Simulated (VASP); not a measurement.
Wanted: the native input for a VASP 6.6.1 run.

| Quantity | Value |
| --- | --- |
| Task | single point |
| Functional | LDA |
| Potentials or basis | VASP PAW LDA potentials, release 64 (Ti_sv, O) |
| Cutoff | 600 eV |
| k mesh | 8 × 8 × 6 |
| Occupations | gaussian, width 0.02 eV |
| Spin | no spin polarisation |
| Dipole correction | no |
| Further INCAR settings | ALGO = Normal; EDIFF = 1e-06; NBANDS = 33 |

The structure of TiO2 lies in POSCAR:

```
TiO2
1.0
    2.6439639242     -2.6440314314     -0.0195280228
    2.6439639242      2.6440314314     -0.0195280228
   -2.6077387771      0.0000000000      4.7477629148
Ti O
2 4
Direct
    0.1250626763      0.8749373237      0.2500000000
    0.8749373237      0.1250626763      0.7500000000
    0.3329028411      0.0830988658      0.6659070493
    0.6670971589      0.9169011342      0.3340929507
    0.9169011342      0.6670971589      0.8340929507
    0.0830988658      0.3329028411      0.1659070493
```

The input as run:

INCAR

```
SYSTEM = TiO2
ALGO = Normal ; EDIFF = 1E-6
ENCUT = 600 ; GGA_COMPAT = .FALSE.
ISIF = 2 ; ISMEAR = 0
LASPH = .TRUE. ; LCHARG = .FALSE.
LREAL = .FALSE. ; LWAVE = .FALSE.
NBANDS = 33 ; NELM = 120
PREC = Accurate ; SIGMA = 0.02
```

KPOINTS

```
k-points
0
G
  8 8 6
  0 0 0
```

Potentials or basis: VASP PAW LDA potentials, release 64 (Ti_sv, O).

Launch:

```bash
$ cat potpaw_LDA.64/Ti_sv/POTCAR potpaw_LDA.64/O/POTCAR > POTCAR
$ mpirun -np 1 vasp_std > vasp.out
```

It gave:

| Item | Value |
| --- | --- |
| Pressure | 1.0 GPa |
| Largest force | 0.034 eV/Å |
| Band gap on the k mesh | 2.11 eV (least direct gap 2.43 eV) |

Wall time 6.5 min on 1 thread of Oxide Virtual Turin-like Processor, with other jobs on the host, peak memory 0.31 GiB.
